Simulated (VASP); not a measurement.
# Sn2Sb3Te (P-3m1) in VASP: notebook

Runs on Sn2Sb3Te. Level: PBE. Tasks: single point, relaxation of cell and atoms.

All numbers are computed with VASP 6.6.1; they aren't measurements. Logs are shortened: lines on timing, memory, paths and dates and some standing lists are left out, and cuts for length are marked.

**1. The cell of the first run**

Symmetry: P-3m1, No. 164, trigonal system. Conventional cell: a = 4.430 Å, b = 4.430 Å, c = 10.801 Å, α = 90.00°, β = 90.00°, γ = 120.00°. Within 4.1 Å of Sn (site symmetry 3m) lie 3 Sb at 3.08 Å and 3 Te at 3.19 Å. Within 4.1 Å of Sb (site symmetry 3m) lie 3 Sn at 3.08 Å and 3 Sb at 3.12 Å. Within 4.1 Å of Sb (site symmetry -3m) lie 6 Sb at 3.12 Å. Within 4.2 Å of Te (site symmetry -3m) lie 6 Sn at 3.19 Å.

**2. Single point, PBE**

Contents of INCAR:

```
PREC = Accurate ; ENCUT = 520
EDIFF = 1E-6 ; ISMEAR = 0
SIGMA = 0.2 ; LREAL = False
LASPH = True ; NELM = 60
ALGO = Normal ; ISIF = 2
LWAVE = False ; LCHARG = False
GGA = PE ; NBANDS = 34
```

Contents of KPOINTS:

```
Automatic mesh
0
Gamma
  6 6 2
```

Contents of POSCAR:

```
Sn2Sb3Te
1.0
    4.4300285733      0.0000000000      0.0000000000
   -2.2150142866      3.8365172840      0.0000000000
    0.0000000000      0.0000000000     10.8012859500
Sn Sb Te
2 3 1
Direct
    0.3333333333      0.6666666667      0.1763431443
    0.6666666667      0.3333333333      0.8236568557
    0.3333333333      0.6666666667      0.6648848543
    0.0000000000      0.0000000000      0.5000000000
    0.6666666667      0.3333333333      0.3351151457
    0.0000000000      0.0000000000      0.0000000000
```

Potentials or basis: VASP PAW PBE potentials, release 64 (Sn_d, Sb, Te).

On the command line:

```console
$ cat potpaw_PBE.64/Sn_d/POTCAR potpaw_PBE.64/Sb/POTCAR potpaw_PBE.64/Te/POTCAR > POTCAR
$ mpirun -np 1 vasp_std > vasp.out
```

OUTCAR:

```text
PREC = Accurate
   ENCUT = 520
   EDIFF = 1E-6
   ISMEAR = 0
   LREAL = False
   LASPH = True
   NELM = 60
   ISIF = 2
   GGA = PE

 ion  position               nearest neighbor table
   1  0.333  0.667  0.176-   5 3.08   5 3.08   5 3.08   6 3.19   6 3.19   6 3.19
   2  0.667  0.333  0.824-   3 3.08   3 3.08   3 3.08   6 3.19   6 3.19   6 3.19
   3  0.333  0.667  0.665-   2 3.08   2 3.08   2 3.08   4 3.12   4 3.12   4 3.12
   4  0.000  0.000  0.500-   3 3.12   5 3.12   5 3.12   3 3.12   5 3.12   3 3.12
   5  0.667  0.333  0.335-   1 3.08   1 3.08   1 3.08   4 3.12   4 3.12   4 3.12
   6  0.000  0.000  0.000-   1 3.19   2 3.19   2 3.19   1 3.19   2 3.19   1 3.19

  LATTYP: Found a hexagonal cell.
 ALAT       =     4.4300285733
 C/A-ratio  =     2.4381978065

  Lattice vectors:

 A1 = (   4.4300285733,   0.0000000000,   0.0000000000)
 A2 = (  -2.2150142866,   3.8365172840,   0.0000000000)
 A3 = (   0.0000000000,   0.0000000000,  10.8012859500)

Analysis of symmetry for initial positions (statically):
=====================================================================
 Subroutine PRICEL returns:
 Original cell was already a primitive cell.

 Routine SETGRP: Setting up the symmetry group for a
 hexagonal supercell.

 Subroutine GETGRP returns: Found 12 space group operations
 (whereof 12 operations were pure point group operations)
 out of a pool of 24 trial point group operations.

The static configuration has the point symmetry D_3d.

Analysis of symmetry for dynamics (positions and initial velocities):
=====================================================================
 Subroutine PRICEL returns:
 Original cell was already a primitive cell.

 Routine SETGRP: Setting up the symmetry group for a
 hexagonal supercell.

 Subroutine GETGRP returns: Found 12 space group operations
 (whereof 12 operations were pure point group operations)
 out of a pool of 24 trial point group operations.

The dynamic configuration has the point symmetry D_3d.

 Subroutine INISYM returns: Found 12 space group operations
 (whereof 12 operations are pure point group operations),
 and found     1 'primitive' translations

----------------------------------------------------------------------------------------

                                     Primitive cell

  volume of cell :     183.5774

  direct lattice vectors                    reciprocal lattice vectors
     4.430028573  0.000000000  0.000000000     0.225732178  0.130326534  0.000000000
    -2.215014287  3.836517284  0.000000000     0.000000000  0.260653068  0.000000000
     0.000000000  0.000000000 10.801285950     0.000000000  0.000000000  0.092581569

  length of vectors
     4.430028573  4.430028573 10.801285950     0.260653068  0.260653068  0.092581569

  position of ions in fractional coordinates (direct lattice)
     0.333333333  0.666666667  0.176343144
     0.666666667  0.333333333  0.823656856
     0.333333333  0.666666667  0.664884854
     0.000000000  0.000000000  0.500000000
     0.666666667  0.333333333  0.335115146
     0.000000000  0.000000000  0.000000000

  ion indices of the primitive-cell ions
   primitive index   ion index
                 1           1
                 2           2
                 3           3
                 4           4
                 5           5
                 6           6

----------------------------------------------------------------------------------------

 KPOINTS: Automatic mesh

Automatic generation of k-mesh.
 Grid dimensions read from file:
 generate k-points for:    6    6    2

 Generating k-lattice:

  Cartesian coordinates                     Fractional coordinates (reciprocal lattice)
     0.037622030  0.021721089  0.000000000     0.166666667  0.000000000  0.000000000
     0.000000000  0.043442178  0.000000000     0.000000000  0.166666667  0.000000000
     0.000000000  0.000000000  0.046290784     0.000000000  0.000000000  0.500000000

  Length of vectors
     0.043442178  0.043442178  0.046290784

  Shift w.r.t. Gamma in fractional coordinates (k-lattice)
     0.000000000  0.000000000  0.000000000

 Subroutine IBZKPT returns following result:
 ===========================================

 Found     14 irreducible k-points:

 Following reciprocal coordinates:
            Coordinates               Weight
  0.000000  0.000000  0.000000      1.000000
  0.166667  0.000000  0.000000      6.000000
  0.333333 -0.000000  0.000000      6.000000
  0.500000  0.000000  0.000000      3.000000
  0.166667  0.166667  0.000000      6.000000
  0.333333  0.166667  0.000000     12.000000
  0.333333  0.333333  0.000000      2.000000
  0.000000  0.000000  0.500000      1.000000
  0.166667  0.000000  0.500000      6.000000
  0.333333 -0.000000  0.500000      6.000000
  0.500000  0.000000  0.500000      3.000000
  0.166667  0.166667  0.500000      6.000000
  0.333333  0.166667  0.500000     12.000000
  0.333333  0.333333  0.500000      2.000000
   k-points           NKPTS =     14   k-points in BZ     NKDIM =     14   number of bands    NBANDS=     34
   number of dos      NEDOS =    301   number of ions     NIONS =      6
   total plane-waves  NPLWV = 103680
   dimension x,y,z NGX =    36 NGY =   36 NGZ =   80
   dimension x,y,z NGXF=    72 NGYF=   72 NGZF=  160
   ions per type =               2   3   1
   NGX,Y,Z   is equivalent  to a cutoff of  13.51, 13.51, 12.31 a.u.
   NGXF,Y,Z  is equivalent  to a cutoff of  27.02, 27.02, 24.63 a.u.
 SYSTEM =  unknown system
   PREC   = accura    normal or accurate (medium, high low for compatibility)
   ISTART =      0    job   : 0-new  1-cont  2-samecut
   ICHARG =      2    charge: 1-file 2-atom 10-const
   ISPIN  =      1    spin polarized calculation?
   LNONCOLLINEAR =      F non collinear calculations
   LSORBIT =      F    spin-orbit coupling
   LASPH  =      T    aspherical Exc in radial PAW
   ENCUT  =  520.0 eV  38.22 Ry    6.18 a.u.   8.24  8.24 20.08*2*pi/ulx,y,z
   NELM   =     60;   NELMIN=  2; NELMDL= -5     # of ELM steps
   EDIFF  = 0.1E-05   stopping-criterion for ELM
   LREAL  =      F    real-space projection
   EDIFFG = 0.1E-04   stopping-criterion for IOM
   NSW    =      0    number of steps for IOM
   IBRION =     -1    ionic relax: 0-MD 1-quasi-New 2-CG
   NFREE  =      0    steps in history (QN), initial steepest desc. (CG)
   ISIF   =      2    stress and relaxation
   ISYM   =      2    0-nonsym 1-usesym 2-fastsym
   POTIM  = 0.5000    time-step for ionic-motion
   TEBEG  =    0.0;   TEEND  =   0.0 temperature during run
   PSTRESS=    0.0 pullay stress
   NELECT =      49.0000    total number of electrons
   NUPDOWN=      -1.0000    fix difference up-down
   EMIN   =  10.00;   EMAX   =-10.00  energy-range for DOS
   EFERMI =   0.00;   METHOD = LEGACY
   ISMEAR =     0;   SIGMA  =   0.20  broadening in eV -4-tet -1-fermi 0-gaus
   EFERMI_NEDOS =   21; number of points for ismear=-14 and -15
   IALGO  =     38    algorithm
   IMIX   =      4    mixing-type and parameters
     AMIX     =   0.40;   BMIX     =  1.00
     AMIX_MAG =   1.60;   BMIX_MAG =  1.00
  volume/ion in A,a.u.               =      30.60       206.47
  Fermi-wavevector in a.u.,A,eV,Ry     =   1.054064  1.991893 15.116777  1.111052
  Thomas-Fermi vector in A             =   2.189210
   LORBIT       =      0    0 simple, 1 ext, 2 COOP (PROOUT), +10 PAW based schemes
   GGA     = PE    functional components
   LHFCALC =     F    Hartree Fock is set to
   AEXX    =    0.0000 exact exchange contribution
   IVDW    =     0    specifies the selected vdW correction
   LEPSILON=     F    determine dielectric tensor
   LRPA    =     F    only Hartree local field effects (RPA)
 non-spin polarized calculation
 Gauss-broadening in eV      SIGMA  =   0.20
  energy-cutoff  :      520.00
  volume of cell :      183.58
 maximum number of plane-waves:      4980
 NGX is ok and might be reduce to    36

 number of electron      49.0000005 magnetization

 Free energy of the ion-electron system (eV)
  ---------------------------------------------------
  ext. energy  EPLUGINS =         0.00000000
  ---------------------------------------------------
  free energy    TOTEN  =       -23.58450437 eV

  energy without entropy =      -23.53069351  energy(sigma->0) =      -23.55759894

 E-fermi :   6.8398     XC(G=0):  -9.5700

 val. band max:        6.7861275646   @ k =   0.3333   0.1667   0.0000
 cond. band min:       6.8675578212   @ k =   0.1667   0.0000   0.0000
 fundamental gap:      0.0814302566
 Fermi energy:         6.8398072651

 k-point     1 :       0.0000    0.0000    0.0000
  band No.  band energies     occupation
      1     -14.7875      2.00000
      2     -14.7875      2.00000
      3     -14.7860      2.00000
      4     -14.7860      2.00000
      5     -14.7785      2.00000
      6     -14.7775      2.00000
[... 26 lines left out ...]
     33      10.5546      0.00000
     34      10.5546      0.00000

 k-point     2 :       0.1667    0.0000    0.0000
  band No.  band energies     occupation
      1     -14.7903      2.00000
      2     -14.7877      2.00000
      3     -14.7870      2.00000
      4     -14.7851      2.00000
      5     -14.7773      2.00000
      6     -14.7764      2.00000
[... 26 lines left out ...]
     33      10.1235      0.00000
     34      11.1093      0.00000

 k-point     3 :       0.3333   -0.0000    0.0000
  band No.  band energies     occupation
      1     -14.7956      2.00000
      2     -14.7916      2.00000
      3     -14.7869      2.00000
      4     -14.7838      2.00000
      5     -14.7769      2.00000
      6     -14.7744      2.00000
[... 26 lines left out ...]
     33      11.5026      0.00000
     34      11.7810      0.00000
[... 334 lines left out ...]
 k-point    13 :       0.3333    0.1667    0.5000
  band No.  band energies     occupation
      1     -14.7960      2.00000
      2     -14.7923      2.00000
      3     -14.7884      2.00000
      4     -14.7849      2.00000
      5     -14.7754      2.00000
      6     -14.7731      2.00000
[... 26 lines left out ...]
     33      11.6433      0.00000
     34      12.0491      0.00000

 k-point    14 :       0.3333    0.3333    0.5000
  band No.  band energies     occupation
      1     -14.7938      2.00000
      2     -14.7913      2.00000
      3     -14.7913      2.00000
      4     -14.7867      2.00000
      5     -14.7727      2.00000
      6     -14.7727      2.00000
[... 26 lines left out ...]
     33      12.1209      0.00000
     34      12.1269      0.00000

------------------------ aborting loop because EDIFF is reached ----------------------------------------

  FORCE on cell =-STRESS in cart. coord.  units (eV):
  Direction    XX          YY          ZZ          XY          YZ          ZX
  --------------------------------------------------------------------------------------
  -------------------------------------------------------------------------------------
  Total       -0.1431962     -0.1431962      0.4793205     -0.0000000      0.0000000     -0.0000000
  in kB       -1.2497493     -1.2497493      4.1832845     -0.0000000      0.0000000     -0.0000000
  external PRESSURE =       0.5612619 kB  Pullay stress =       0.0000000 kB

 VOLUME and BASIS-vectors are now :
 -----------------------------------------------------------------------------
  energy-cutoff  :      520.00
  volume of cell :      183.58
      direct lattice vectors                 reciprocal lattice vectors
     4.430028573  0.000000000  0.000000000     0.225732178  0.130326534  0.000000000
    -2.215014287  3.836517284  0.000000000     0.000000000  0.260653068  0.000000000
     0.000000000  0.000000000 10.801285950     0.000000000  0.000000000  0.092581569

 POSITION                                       TOTAL-FORCE (eV/Angst)
 -----------------------------------------------------------------------------------
     -0.00000      2.55768      1.90473         0.000000      0.000000      0.022406
      2.21501      1.27884      8.89655         0.000000     -0.000000     -0.022406
     -0.00000      2.55768      7.18161        -0.000000      0.000000      0.017936
      0.00000      0.00000      5.40064        -0.000000      0.000000      0.000000
      2.21501      1.27884      3.61967        -0.000000      0.000000     -0.017936
      0.00000      0.00000      0.00000        -0.000000      0.000000      0.000000
 -----------------------------------------------------------------------------------
    total drift:                               -0.000000      0.000000     -0.000000

  FREE ENERGIE OF THE ION-ELECTRON SYSTEM (eV)
  ---------------------------------------------------
  free  energy   TOTEN  =       -23.5845043686 eV

  energy  without entropy=      -23.5306935112  energy(sigma->0) =      -23.55759894
```

Wall time 1.9 min (1 thread of Intel Xeon Platinum 8259CL at 2.50GHz (Skylake/Cascade Lake), shared host); peak memory 0.35 GiB.

What came out:

```yaml
Free_energy: -23.5845 eV
Pressure: 0.1 GPa
Largest_force: 0.022 eV/Å
Band_gap_on_the_k_mesh: zero (an odd number of electrons rules out a gap without spin polarisation)
```

Forces on the atoms (eV/Å):
```
Sn   0.000  0.000  0.022
Sn   0.000  0.000 -0.022
Sb   0.000  0.000  0.018
Sb   0.000  0.000  0.000
Sb   0.000  0.000 -0.018
Te   0.000  0.000  0.000
```

Caveat: spin-orbit coupling is left out, which moves the levels of the heavy elements; an odd number of electrons without spin polarisation forces a metal; a magnetic or distorted state may lie lower.

(Continued in part 2 of 2.)

The gap in the log of VASP goes by the Fermi energy; the results here count the filled bands.